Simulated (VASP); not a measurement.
Write the native input for VASP 6.6.1 that does the following.

```
Task                   : single point
Functional             : PBE
Potentials or basis    : VASP PAW PBE potentials, release 64 (Al, Cu)
Cutoff                 : 520 eV
k mesh                 : 6 × 6 × 4
Occupations            : gaussian, width 0.1 eV
Spin                   : no spin polarisation
Dipole correction      : no
Further INCAR settings : ALGO = Normal; EDIFF = 1e-06; NBANDS = 26
```

The structure of Al2Cu lies in POSCAR:

```
Al2Cu
1.0
    5.4480517470      0.0000000000      0.0000000000
   -2.7240258735      4.7181512141      0.0000000000
    0.0000000000      0.0000000000      4.0430088298
Al Cu
4 2
Direct
    0.5000000000      0.0000000000      0.5000000000
    0.0000000000      0.5000000000      0.5000000000
    0.5000000000      0.5000000000      0.5000000000
    0.0000000000      0.0000000000      0.5000000000
    0.3333333333      0.6666666667      0.0002496033
    0.6666666667      0.3333333333      0.9997503967
```

The cell was generated, and may not be a known phase.

One way to write it, as run:

INCAR

```
PREC     = Accurate       # precision mode
ENCUT    = 520            # plane-wave cutoff, eV
EDIFF    = 1E-6           # SCF threshold, eV
ISMEAR   = 0              # smearing method
SIGMA    = 0.1            # smearing width, eV
LREAL    = F              # projectors in reciprocal space
LASPH    = T              # aspherical terms in the spheres
NELM     = 60             # most SCF steps
ALGO     = Normal         # electronic algorithm
ISIF     = 2              # what is computed and relaxed
LWAVE    = F              # write WAVECAR
LCHARG   = F              # write CHGCAR
GGA      = PE             # functional
NBANDS   = 26             # bands
```

KPOINTS

```
Automatic mesh
0
Gamma
  6 6 4
```

Potentials or basis: VASP PAW PBE potentials, release 64 (Al, Cu).

Launch:

```bash
$ cat potpaw_PBE.64/Al/POTCAR potpaw_PBE.64/Cu/POTCAR > POTCAR
$ mpirun -np 1 vasp_std > vasp.out
```

It gave:

- Pressure: 0.4 GPa
- Largest force: 0.007 eV/Å
- Band gap on the k mesh: zero (bands 17 and 18 overlap by 2.97 eV)

Caveat: the k points lie up to 0.39 Å⁻¹ apart, too coarse for converged energies and pressures of a metal.

Wall time 64 s on 1 thread of Intel(R) Xeon(R) Platinum 8259CL CPU @ 2.50GHz (Skylake/Cascade Lake) (shared host), peak memory 0.24 GiB.
